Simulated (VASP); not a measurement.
Set up this calculation in VASP 6.6.1, as the native input.

* Task: single point
* Functional: PBE
* Potentials or basis: VASP PAW PBE potentials, release 64 (Nb_sv, As)
* Cutoff: 520 eV
* k mesh: 11 × 11 × 11
* Occupations: fermi-dirac, width 0.05 eV
* Spin: no spin polarisation
* Dipole correction: no
* Further INCAR settings: ALGO = Normal; EDIFF = 1e-06; NBANDS = 26

The structure of NbAs lies in POSCAR:

```
NbAs
1.0
   -1.7367136520      1.7367136520      5.8760619713
    1.7367136520     -1.7367136520      5.8760619713
    1.7367136520      1.7367136520     -5.8760619713
Nb As
2 2
Direct
    0.4988980706     -0.0011019294      0.5000000000
    0.7488980706      0.7488980706      0.0000000000
    0.9171019294      0.4171019294      0.5000000000
    0.1671019294      0.1671019294      0.0000000000
```

The input as run:

INCAR

```
SYSTEM = NbAs
PREC = Accurate
ENCUT = 520
EDIFF = 1E-6
ISMEAR = -1
SIGMA = 0.05
LREAL = .FALSE.
LASPH = .TRUE.
NELM = 100
ALGO = Normal
ISIF = 2
LWAVE = .FALSE.
LCHARG = .FALSE.
GGA = PE
NBANDS = 26
```

KPOINTS

```
regular mesh
0
G
  11 11 11
  0 0 0
```

Potentials or basis: VASP PAW PBE potentials, release 64 (Nb_sv, As).

Run with:

```bash
$ cat potpaw_PBE.64/Nb_sv/POTCAR potpaw_PBE.64/As/POTCAR > POTCAR
$ mpirun -np 1 vasp_std > vasp.out
```

Results of the run:

```
Pressure               : 0.0 GPa
Band gap on the k mesh : 0.04 eV
```

It took 12 min on 1 thread of AMD EPYC 7R43 64-Core Processor (Zen 3) (shared host), peak memory 0.42 GiB.
